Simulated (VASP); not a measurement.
Write the native input for VASP 6.6.1 that does the following.

```yaml
Task: relaxation of cell and atoms
Functional: LDA
Potentials_or_basis: VASP PAW LDA potentials, release 64 (Zn, Tl_d)
Cutoff: 600 eV
k_mesh: 4 × 4 × 4
Occupations: methfessel-paxton, width 0.3 eV
Spin: no spin polarisation
Target_pressure: -2 GPa
Dipole_correction: no
Further_INCAR_settings: ALGO = Normal; EDIFF = 1e-06; IBRION = 2; EDIFFG = -0.01; NSW = 80; ISIF = 3
```

The structure of Tl3Zn lies in POSCAR:

```
Tl3Zn
1.0
    5.4180300000      0.0000000000      0.0000000000
    2.7090150000      4.6921516185      0.0000000000
    2.7090150000      1.5640505395      4.4238029704
Zn Tl
1 3
Direct
    0.0000000000      0.0000000000      0.0000000000
    0.5000000000      0.5000000000      0.5000000000
    0.2500000000      0.2500000000      0.2500000000
    0.7500000000      0.7500000000      0.7500000000
```

These files were run (other wordings do the same):

INCAR

```
SYSTEM = Tl3Zn
PREC = Accurate
ENCUT = 600
EDIFF = 1E-6
ISMEAR = 1
SIGMA = 0.3
LREAL = .FALSE.
LASPH = .TRUE.
NELM = 100
ALGO = Normal
ISIF = 3
LWAVE = .FALSE.
LCHARG = .FALSE.
GGA = CA
IBRION = 2
NSW = 80
EDIFFG = -0.01
PSTRESS = -20.0
```

KPOINTS

```
Automatic mesh
0
G
  4 4 4
  0 0 0
```

Potentials or basis: VASP PAW LDA potentials, release 64 (Zn, Tl_d).

The run is started by

```sh
$ cat potpaw_LDA.64/Zn/POTCAR potpaw_LDA.64/Tl_d/POTCAR > POTCAR
$ mpirun -np 1 vasp_std > vasp.out
```

It gave:

```
Relaxed volume                                             : 25.63 Å³/atom
Relaxed cell                                               : a = 5.254 Å, b = 5.254 Å, c = 5.254 Å, α = 60.00°, β = 60.00°, γ = 60.00°
Space group after relaxing (to 0.1 Å)                      : Fm-3m (No. 225)
Energy change on relaxing (the run minimises the enthalpy) : -49.6 meV/atom
Ionic steps                                                : 3
Pressure after relaxing                                    : -2.0 GPa
Band gap on the k mesh                                     : zero (an odd number of electrons rules out a gap without spin polarisation)
```

Caveat: the cell is relaxed towards a set pressure, so the run minimises the enthalpy, not the energy; spin-orbit coupling is left out, which moves the levels of the heavy elements.

It took 44 s on 1 thread of Intel Xeon 8481C, with other jobs on the host, peak memory 0.27 GiB.
